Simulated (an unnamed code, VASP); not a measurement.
Two plane-wave programs on Pt

Contents of INCAR:

```
ALGO = Fast
EDIFF = 1E-7
EDIFFG = -0.01
ENCUT = 600
GGA = PE
IBRION = 2
ISIF = 3
ISMEAR = 0
LASPH = T
LCHARG = F
LREAL = F
LWAVE = F
NELM = 60
NSW = 100
PREC = Accurate
SIGMA = 0.15
```

File KPOINTS:

```
k-points
0
Gamma
  14 14 8
```

File POSCAR:

```
Pt
1.0
   -1.5814460448      1.5814460448      1.5814460448
    1.5814460448     -1.5814460448      1.5814460448
    3.1628920897      3.1628920897      0.0000000000
Pt
2
Direct
   -0.0226197854     -0.0229664364     -0.0046203619
    0.5226197854      0.5229664364      0.5046203619
```

Input for the unnamed code:

```yaml
crystal:
  lattice:
    - [-1.5814460448, 1.5814460448, 1.5814460448]
    - [1.5814460448, -1.5814460448, 1.5814460448]
    - [3.1628920897, 3.1628920897, 0.0]
  atoms:
    - { symbol: Pt, position: [-0.0226197854, -0.0229664364, -0.0046203619] }
    - { symbol: Pt, position: [0.5226197854, 0.5229664364, 0.5046203619] }
basis:
  ecutwfc: 420
kpoints:
  mp_grid: { grid: [14, 14, 8] }
hamiltonian:
  xc: pbe
scf:
  occupations: { method: gaussian, width: 0.15 }
output:
  forces: true
  stress: true
  eigenvalues: true
  write_density: true
  write_potential: true
  elf: true
  volumetric_format: npy
relax:
  adjacent_minimum: "off"
  f_tol: 0.01
  max_steps: 80
  cell: { stress_tol: 0.1 }
```

Change from the starting cell: atom 2 moved 0.15 Å; relaxed back.

Alike in both runs: task relaxation of cell and atoms; functional PBE; k mesh 14 × 14 × 8; occupations gaussian, width 0.15 eV; no spin polarisation.

|  | VASP | unnamed code |
| --- | --- | --- |
| version | VASP 6.6.1 | unnamed code |
| potentials or method | VASP PAW PBE potentials, release 64 (Pt) | scalar-relativistic, plane waves, PAW |
| plane-wave cutoff (eV) | 600 | 420 |
| valence electrons in the cell | 20 | 36 |

The unnamed code gave:

- gap on the k mesh at the Fermi level, each at its own relaxed structure (eV): none
- relaxed volume (Å³/atom): 15.82
- relaxed length of the cell vector where the two differ most in proportion (Å): 4.803

**Question.** Estimate VASP's values.

**Answer.** gap on the k mesh at the Fermi level, each at its own relaxed structure (eV): none; relaxed volume (Å³/atom): 15.78; relaxed length of the cell vector where the two differ most in proportion (Å): 4.800.

A gap of «none» marks a metal or a gap that the smearing closes. VASP's potentials hold 20 valence electrons a cell and the unnamed code's 36, so a difference there can come from the potentials and not from the codes.

Spin-orbit coupling is off throughout.

Cost of the runs:

- unnamed code: 6.0 min of wall time on 1 thread of an AMD EPYC 7R43 (Zen 3), started by `dft run input.yaml --threads 1 --pin off --max-ram 2560MiB --backend cpu --events-out ev --progress --plain --runs-dir out`.

Each time is that of a single run on a host shared with other jobs, which can slow it. The unnamed code's time covers its whole relaxation, of 10 steps. The unnamed code was a development build. These times show the scale of the cost.
